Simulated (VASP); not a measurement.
Write the native input for VASP 6.6.1 that does the following.

* Task: single point
* Functional: LDA
* Potentials or basis: VASP PAW LDA potentials, release 64 (S, W_sv)
* Cutoff: 400 eV
* k mesh: 12 × 12 × 1
* Occupations: gaussian, width 0.01 eV
* Spin: no spin polarisation
* Dipole correction: no
* Further INCAR settings: ALGO = Normal; EDIFF = 1e-06; NBANDS = 35; NELMDL = -8

The structure of WS2 lies in POSCAR:

```
WS2
1.0
    3.1276771893      0.0000000000      0.0000000000
   -1.5638385946      2.7086479007      0.0000000000
    0.0000000000      0.0000000000     24.3000000000
S W
4 2
Direct
    0.0000000000      0.0000000000      0.3111659472
    0.0000000000      0.0000000000      0.4395991337
    0.3333333333      0.6666666667      0.5604202782
    0.3333333333      0.6666666667      0.6888350817
    0.3333333333      0.6666666667      0.3753384478
    0.6666666667      0.3333333333      0.6246411114
```

These files were run (other wordings do the same):

INCAR

```
PREC = Accurate ; ENCUT = 400
EDIFF = 1E-6 ; ISMEAR = 0
SIGMA = 0.01 ; LREAL = False
LASPH = True ; NELM = 120
ALGO = Normal ; ISIF = 2
LWAVE = False ; LCHARG = True
LELF = True ; LVHAR = True
NBANDS = 35 ; GGA_COMPAT = False
NELMDL = -8
```

KPOINTS

```
regular mesh
0
Gamma
  12 12 1
```

Potentials or basis: VASP PAW LDA potentials, release 64 (S, W_sv).

The run is started by

```sh
$ cat potpaw_LDA.64/S/POTCAR potpaw_LDA.64/W_sv/POTCAR > POTCAR
$ mpirun -np 1 vasp_std > vasp.out
```

It gave:

```yaml
Largest_force: 0.049 eV/Å
Band_gap_on_the_k_mesh: 1.36 eV (least direct gap 1.91 eV)
```

Caveat: spin-orbit coupling is left out, which moves the levels of the heavy elements.

It took 3.3 min on 1 thread of Intel Xeon 8481C, on a shared host, peak memory 0.24 GiB.
